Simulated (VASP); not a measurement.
# Mg26FeO27 (a cell with a defect) in VASP: single point with PBE

Aim: the single point of Mg26FeO27 (a cell with a defect) with PBE.

Program: VASP 6.6.1. These are calculated values, not measurements. Logs are shortened: lines on timing, memory, paths and dates and some standing lists are left out, and cuts for length are marked.

## 1. The cell of the first run

The cell holds a defect, 54 atoms: a = 8.946 Å, b = 8.946 Å, c = 8.946 Å, α = 60.00°, β = 60.00°, γ = 60.00°.

## 2. Single point, PBE, collinear spin, ferromagnetic start

The input, INCAR:

```
ALGO = Normal
EDIFF = 1E-6
ENCUT = 520
GGA = PE
ISIF = 2
ISMEAR = -1
ISPIN = 2
LASPH = True
LCHARG = True
LELF = True
LMAXMIX = 4
LORBIT = 11
LREAL = Auto
LUSENCCL = False
LVHAR = True
LWAVE = False
MAGMOM = 5 0 0 0 0 0 0 0 0 0 0 0 0 0 0 0 0 0 0 0 0 0 0 0 0 0 0 0 0 0 0 0 0 0 0 0 0 0 0 0 0 0 0 0 0 0 0 0 0 0 0 0 0 0
NBANDS = 148
NELECT = 221.0
NELM = 150
PREC = Accurate
SIGMA = 0.01
```

The input, KPOINTS:

```
k-points
0
Gamma
  3 3 3
```

The input, POSCAR:

```
Mg26FeO27
1.0
    0.0000000000      6.3255000000      6.3255000000
    6.3255000000      0.0000000000      6.3255000000
    6.3255000000      6.3255000000      0.0000000000
Fe Mg O
1 26 27
Direct
    0.0000000000      0.0000000000      0.0002945093
    0.0000000000      0.0000000000      0.3360337468
    0.0000000000      0.0000000000      0.6645130958
    0.0000091290      0.3357660438      0.0002543821
    0.0003723634      0.3332096327      0.3334633387
   -0.0000073502      0.3357526319      0.6645105699
    0.0000073502      0.6642473681      0.0002558516
   -0.0000091290      0.6642339562      0.3360295549
   -0.0003723634      0.6667903673      0.6670453348
    0.3357660438      0.0000091290      0.0002543821
    0.3332096327      0.0003723634      0.3334633387
    0.3357526319     -0.0000073502      0.6645105699
    0.3332143564      0.3332143564      0.0006133391
    0.3332037059      0.3332037059      0.3334588650
    0.3347049283      0.3347049283      0.6655468674
    0.3357596157      0.6642403843      0.0002490813
    0.3346989129      0.6653010871      0.3349515325
    0.3347104094      0.6652895906      0.6655425133
    0.6642473681      0.0000073502      0.0002558516
    0.6642339562     -0.0000091290      0.3360295549
    0.6667903673     -0.0003723634      0.6670453348
    0.6642403843      0.3357596157      0.0002490813
    0.6653010871      0.3346989129      0.3349515325
    0.6652895906      0.3347104094      0.6655425133
    0.6667962941      0.6667962941     -0.0001337233
    0.6652950717      0.6652950717      0.3349567239
    0.6667856436      0.6667856436      0.6670420519
    0.1662484446      0.1662484446      0.1664887206
    0.1662493792      0.1662493792      0.5014913584
    0.1635882887      0.1635882887      0.8366579896
    0.1662493764      0.5012534872      0.1664896876
    0.1670893001      0.5000026080      0.5002385328
    0.1670984289      0.4999975166      0.8331438530
    0.1635838440      0.8364161560      0.1638321406
    0.1670948380      0.8329051620      0.5002359756
    0.1635932483      0.8364067517      0.8366535486
    0.5012534872      0.1662493764      0.1664896876
    0.5000026080      0.1670893001      0.5002385328
    0.4999975166      0.1670984289      0.8331438530
    0.5000000000      0.5000000000      0.1673285655
    0.5000000000      0.5000000000      0.5002560302
    0.5000000000      0.5000000000      0.8331385950
    0.4999973920      0.8329106999      0.1673304409
    0.5000024834      0.8329015711      0.5002397985
    0.4987465128      0.8337506236      0.8339925512
    0.8364161560      0.1635838440      0.1638321406
    0.8329051620      0.1670948380      0.5002359756
    0.8364067517      0.1635932483      0.8366535486
    0.8329106999      0.4999973920      0.1673304409
    0.8329015711      0.5000024834      0.5002397985
    0.8337506236      0.4987465128      0.8339925512
    0.8364117113      0.8364117113      0.1638345670
    0.8337515554      0.8337515554      0.4989856097
    0.8337506208      0.8337506208      0.8339901169
```

Potentials or basis: VASP PAW PBE potentials, release 64 (Fe, Mg, O).

Started as:

```console
> cat potpaw_PBE.64/Fe/POTCAR potpaw_PBE.64/Mg/POTCAR potpaw_PBE.64/O/POTCAR > POTCAR
> mpirun -np 1 vasp_std > vasp.out
```

OUTCAR:

```text
EDIFF = 1E-6
   ENCUT = 520
   GGA = PE
   ISIF = 2
   ISMEAR = -1
   ISPIN = 2
   LASPH = True
   LORBIT = 11
   LREAL = Auto
   NELECT = 221.0
   NELM = 150
   PREC = Accurate

 ion  position               nearest neighbor table
   1  0.000  0.000  0.000-  34 2.07  46 2.07  30 2.07  52 2.07  48 2.07  36 2.07   2 3.00  10 3.00
                            20 3.00   4 3.00   8 3.00  16 3.00  22 3.00   7 3.00  12 3.00   6 3.00
   2  0.000  0.000  0.336-  35 2.10  47 2.10  28 2.10  53 2.10  34 2.12  46 2.12   3 2.94   5 2.97
                            11 2.97   9 2.97  21 2.97  17 2.99  23 2.99   1 3.00  10 3.00   8 3.00
   3  0.000  0.000  0.665-  35 2.10  47 2.10  29 2.10  54 2.10  48 2.12  36 2.12   2 2.94   9 2.97
                            21 2.97  11 2.97   5 2.97  18 2.99  24 2.99   7 3.00  12 3.00   6 3.00
   4  0.000  0.336  0.000-  49 2.10  33 2.10  28 2.10  51 2.10  30 2.12  46 2.12   7 2.94  13 2.97
                             5 2.97   9 2.97  25 2.97  15 2.99  23 2.99   1 3.00  10 3.00   6 3.00
   5  0.000  0.333  0.333-  50 2.11  47 2.11  49 2.11  29 2.11  31 2.11  28 2.11   2 2.97   4 2.97
                             8 2.97   7 2.97   6 2.97   3 2.97  14 2.98  11 2.98  13 2.98  24 2.98
   6  1.000  0.336  0.665-  32 2.10  50 2.10  51 2.10  29 2.10  30 2.12  48 2.12   8 2.94  27 2.97
                             9 2.97   5 2.97  14 2.97  15 2.99  24 2.99  22 3.00   3 3.00   4 3.00
   7  0.000  0.664  0.000-  49 2.10  33 2.10  31 2.10  54 2.10  52 2.12  36 2.12   4 2.94  13 2.97
                             5 2.97   9 2.97  25 2.97  26 2.99  18 2.99  16 3.00   3 3.00   8 3.00
   8  1.000  0.664  0.336-  32 2.10  50 2.10  53 2.10  31 2.10  52 2.12  34 2.12   6 2.94  27 2.97
                             9 2.97   5 2.97  14 2.97  26 2.99  17 2.99   1 3.00  20 3.00   7 3.00
   9  1.000  0.667  0.667-  33 2.11  35 2.11  32 2.11  54 2.11  51 2.11  53 2.11   2 2.97   8 2.97
[... 62 lines left out ...]
  53  0.834  0.834  0.499-   8 2.10  20 2.10   2 2.10  27 2.11  21 2.11   9 2.11
  54  0.834  0.834  0.834-   3 2.10   7 2.10  19 2.10   9 2.11  21 2.11  25 2.11

  LATTYP: Found a face centered cubic cell.
 ALAT       =    12.6510000000

  Lattice vectors:

 A1 = (   0.0000000000,   6.3255000000,   6.3255000000)
 A2 = (   6.3255000000,   0.0000000000,   6.3255000000)
 A3 = (   6.3255000000,   6.3255000000,   0.0000000000)

Analysis of symmetry for initial positions (statically):
=====================================================================
 Subroutine PRICEL returns:
 Original cell was already a primitive cell.

 Routine SETGRP: Setting up the symmetry group for a
 face centered cubic supercell.

 Subroutine GETGRP returns: Found  4 space group operations
 (whereof  4 operations were pure point group operations)
 out of a pool of 48 trial point group operations.

The static configuration has the point symmetry C_2v.

Analysis of symmetry for dynamics (positions and initial velocities):
=====================================================================
 Subroutine PRICEL returns:
 Original cell was already a primitive cell.

 Routine SETGRP: Setting up the symmetry group for a
 face centered cubic supercell.

 Subroutine GETGRP returns: Found  4 space group operations
 (whereof  4 operations were pure point group operations)
 out of a pool of 48 trial point group operations.

The dynamic configuration has the point symmetry C_2v.

Analysis of structural, dynamic, and magnetic symmetry:
=====================================================================
 Subroutine PRICEL returns:
 Original cell was already a primitive cell.

 Routine SETGRP: Setting up the symmetry group for a
 face centered cubic supercell.

 Subroutine GETGRP returns: Found  4 space group operations
 (whereof  4 operations were pure point group operations)
 out of a pool of 48 trial point group operations.

The overall configuration has the point symmetry C_2v.

 Subroutine INISYM returns: Found  4 space group operations
 (whereof  4 operations are pure point group operations),
 and found     1 'primitive' translations

----------------------------------------------------------------------------------------

                                     Primitive cell

  volume of cell :     506.1912

[... 170 lines left out ...]
   LNONCOLLINEAR =      F non collinear calculations
   LSORBIT =      F    spin-orbit coupling
   LASPH  =      T    aspherical Exc in radial PAW
   ENCUT  =  520.0 eV  38.22 Ry    6.18 a.u.  16.63 16.63 16.63*2*pi/ulx,y,z
   NELM   =    150;   NELMIN=  2; NELMDL= -5     # of ELM steps
   EDIFF  = 0.1E-05   stopping-criterion for ELM
   LREAL  =      T    real-space projection
   EDIFFG = 0.1E-04   stopping-criterion for IOM
   NSW    =      0    number of steps for IOM
   IBRION =     -1    ionic relax: 0-MD 1-quasi-New 2-CG
   NFREE  =      0    steps in history (QN), initial steepest desc. (CG)
   ISIF   =      2    stress and relaxation
   ISYM   =      2    0-nonsym 1-usesym 2-fastsym
   POTIM  = 0.5000    time-step for ionic-motion
   TEBEG  =    0.0;   TEEND  =   0.0 temperature during run
   PSTRESS=    0.0 pullay stress
   NELECT =     221.0000    total number of electrons
   NUPDOWN=      -1.0000    fix difference up-down
   EMIN   =  10.00;   EMAX   =-10.00  energy-range for DOS
   EFERMI =   0.00;   METHOD = LEGACY
   ISMEAR =    -1;   SIGMA  =   0.01  broadening in eV -4-tet -1-fermi 0-gaus
   EFERMI_NEDOS =   21; number of points for ismear=-14 and -15
   IALGO  =     38    algorithm
   IMIX   =      4    mixing-type and parameters
     AMIX     =   0.40;   BMIX     =  1.00
     AMIX_MAG =   1.60;   BMIX_MAG =  1.00
  volume/ion in A,a.u.               =       9.37        63.26
  Fermi-wavevector in a.u.,A,eV,Ry     =   1.241940  2.346927 20.985841  1.542416
  Thomas-Fermi vector in A             =   2.376316
   LORBIT       =     11    0 simple, 1 ext, 2 COOP (PROOUT), +10 PAW based schemes
   GGA     = PE    functional components
   LHFCALC =     F    Hartree Fock is set to
   AEXX    =    0.0000 exact exchange contribution
   IVDW    =     0    specifies the selected vdW correction
   LEPSILON=     F    determine dielectric tensor
   LRPA    =     F    only Hartree local field effects (RPA)
 spin polarized calculation
  energy-cutoff  :      520.00
  volume of cell :      506.19
 maximum number of plane-waves:     13666
 NGX is ok and might be reduce to    70

 number of electron     220.9999980 magnetization       5.0010747

 Free energy of the ion-electron system (eV)
  ---------------------------------------------------
  ext. energy  EPLUGINS =         0.00000000
  ---------------------------------------------------
  free energy    TOTEN  =      -329.58689290 eV

  energy without entropy =     -329.58689290  energy(sigma->0) =     -329.58689290

 E-fermi :   4.1689     XC(G=0): -11.0896

 val. band max:        3.8633824091   @ k =   0.3333   0.3333   0.0000
 cond. band min:       4.8375982129   @ k =   0.0000   0.3333   0.3333
 fundamental gap:      0.9742158038
 Fermi energy:         4.1688667947

 spin component 1

 k-point     1 :       0.0000    0.0000    0.0000
  band No.  band energies     occupation
      1     -14.2201      1.00000
      2     -13.4607      1.00000
      3     -13.4606      1.00000
      4     -13.4606      1.00000
      5     -13.4556      1.00000
      6     -13.2833      1.00000
[... 989 lines left out ...]
    121      12.0502      0.00000
    122      12.1109      0.00000
 Fermi energy:         4.1688667947

 spin component 2

 k-point     1 :       0.0000    0.0000    0.0000
  band No.  band energies     occupation
      1     -14.1122      1.00000
      2     -13.3522      1.00000
      3     -13.2877      1.00000
      4     -13.2876      1.00000
      5     -13.2876      1.00000
      6     -13.0834      1.00000
[... 989 lines left out ...]
    121      12.1066      0.00000
    122      12.1790      0.00000
 [bands above 122 left out]

------------------------ aborting loop because EDIFF is reached ----------------------------------------

  FORCE on cell =-STRESS in cart. coord.  units (eV):
  Direction    XX          YY          ZZ          XY          YZ          ZX
  --------------------------------------------------------------------------------------
  -------------------------------------------------------------------------------------
  Total        3.1179628      3.1179628      3.1314803     -0.0036800      0.0000000      0.0000000
  in kB        9.8688587      9.8688587      9.9116438     -0.0116479      0.0000000      0.0000000
  external PRESSURE =       9.8831204 kB  Pullay stress =       0.0000000 kB

 VOLUME and BASIS-vectors are now :
 -----------------------------------------------------------------------------
  energy-cutoff  :      520.00
  volume of cell :      506.19
      direct lattice vectors                 reciprocal lattice vectors
     0.000000000  6.325500000  6.325500000    -0.079045135  0.079045135  0.079045135
     6.325500000  0.000000000  6.325500000     0.079045135 -0.079045135  0.079045135
     6.325500000  6.325500000  0.000000000     0.079045135  0.079045135 -0.079045135

 POSITION                                       TOTAL-FORCE (eV/Angst)
 -----------------------------------------------------------------------------------
      0.00186      0.00186      0.00000        -0.001760     -0.001760     -0.000000
      2.12558      2.12558      0.00000        -0.002897     -0.002897      0.000000
      4.20338      4.20338      0.00000         0.002552      0.002552     -0.000000
      2.12550      0.00167      2.12395        -0.003109     -0.000065     -0.003315
      4.21704      2.11168      2.11007         0.000288     -0.002075     -0.001042
      6.32716     10.52882      8.44926        -0.000340      0.002357     -0.002655
[... 46 lines left out ...]
      8.43023      8.43023     10.54779         0.003027      0.003027     -0.002364
     10.54929     10.54929     10.54778        -0.001601     -0.001601     -0.002147
 -----------------------------------------------------------------------------------
    total drift:                                0.003307      0.003307     -0.000000

  FREE ENERGIE OF THE ION-ELECTRON SYSTEM (eV)
  ---------------------------------------------------
  free  energy   TOTEN  =      -329.5868928969 eV

  energy  without entropy=     -329.5868928969  energy(sigma->0) =     -329.58689290

 total charge

# of ion       s       p       d       tot
------------------------------------------
    1        0.359   0.508   5.851   6.718
    2        0.146   0.176   0.078   0.400
    3        0.146   0.176   0.078   0.400
    4        0.146   0.176   0.078   0.400
    5        0.146   0.176   0.077   0.399
    6        0.146   0.176   0.078   0.400
[... 46 lines left out ...]
   53        1.541   3.553   0.000   5.095
   54        1.541   3.553   0.000   5.095
--------------------------------------------------
tot         45.824 100.855   7.861 154.540

 magnetization (x)

# of ion       s       p       d       tot
------------------------------------------
    1        0.014   0.015   3.952   3.982
    2        0.000   0.000  -0.000   0.000
    3        0.000   0.000  -0.000   0.000
    4        0.000   0.000  -0.000   0.000
    5       -0.000  -0.000   0.000  -0.000
    6        0.000   0.000  -0.000   0.000
[... 46 lines left out ...]
   53        0.000   0.002   0.000   0.002
   54        0.000   0.002   0.000   0.002
--------------------------------------------------
tot          0.062   0.751   3.956   4.768
```

Wall time 5.1 min (1 × NVIDIA H100 80GB with 1 thread of Intel Xeon 8481C, shared host); peak memory 2 GiB.

Results:

```yaml
Free_energy: -329.5869 eV
Largest_force: 0.038 eV/Å
Net_moment: 5.00 μB per cell
Site_moments: Fe +3.98; Mg +0.00, -0.00 (each value once); O +0.00, +0.12, -0.00 (each value once) μB
Valence_electrons_inside_the_program's_atomic_spheres: Fe 6.72; Mg 0.40; O 5.09, 5.07, 5.10, 5.11 (each value once)
```

Forces on the atoms (eV/Å):
```
Fe  -0.002 -0.002  0.000
Mg  -0.003 -0.003  0.000
Mg   0.003  0.003  0.000
Mg  -0.003  0.000 -0.003
Mg   0.000 -0.002 -0.001
Mg   0.000  0.002 -0.003
Mg   0.002  0.000  0.003
Mg   0.000 -0.003  0.003
Mg  -0.002  0.000  0.001
Mg   0.000 -0.003 -0.003
Mg  -0.002  0.000 -0.001
Mg   0.002  0.000 -0.003
Mg  -0.002 -0.002  0.001
Mg   0.001  0.001  0.001
Mg  -0.001 -0.001  0.006
Mg   0.002 -0.003  0.000
Mg  -0.001  0.007  0.000
Mg  -0.006 -0.001  0.000
Mg   0.000  0.002  0.003
Mg  -0.003  0.000  0.003
Mg   0.000 -0.002  0.001
Mg  -0.003  0.002  0.000
Mg   0.007 -0.001  0.000
Mg  -0.001 -0.006  0.000
Mg   0.001  0.001 -0.001
Mg  -0.001 -0.001 -0.006
Mg  -0.002 -0.002 -0.001
O    0.003  0.003  0.002
O   -0.002 -0.002  0.002
O    0.001  0.001  0.037
O   -0.002  0.003 -0.003
O   -0.001  0.004  0.003
O   -0.002  0.000  0.003
O    0.001  0.038  0.000
O   -0.003  0.002  0.000
O   -0.037  0.002  0.000
O    0.003 -0.002 -0.003
O    0.004 -0.001  0.003
O    0.000 -0.002  0.003
O    0.004  0.004  0.000
O   -0.003 -0.003  0.000
O   -0.001 -0.001  0.000
O   -0.001  0.004 -0.003
O   -0.002  0.000 -0.003
O   -0.002  0.003  0.003
O    0.038  0.001  0.000
O    0.002 -0.003  0.000
O    0.002 -0.037  0.000
O    0.004 -0.001 -0.003
O    0.000 -0.002 -0.003
O    0.003 -0.002  0.003
O    0.001  0.001 -0.037
O    0.003  0.003 -0.002
O   -0.002 -0.002 -0.002
```

Caveat: the cell carries a net charge on a neutralising background, which shifts energy and pressure; the cell is charged against a uniform background, so pressure and absolute levels hang on convention.
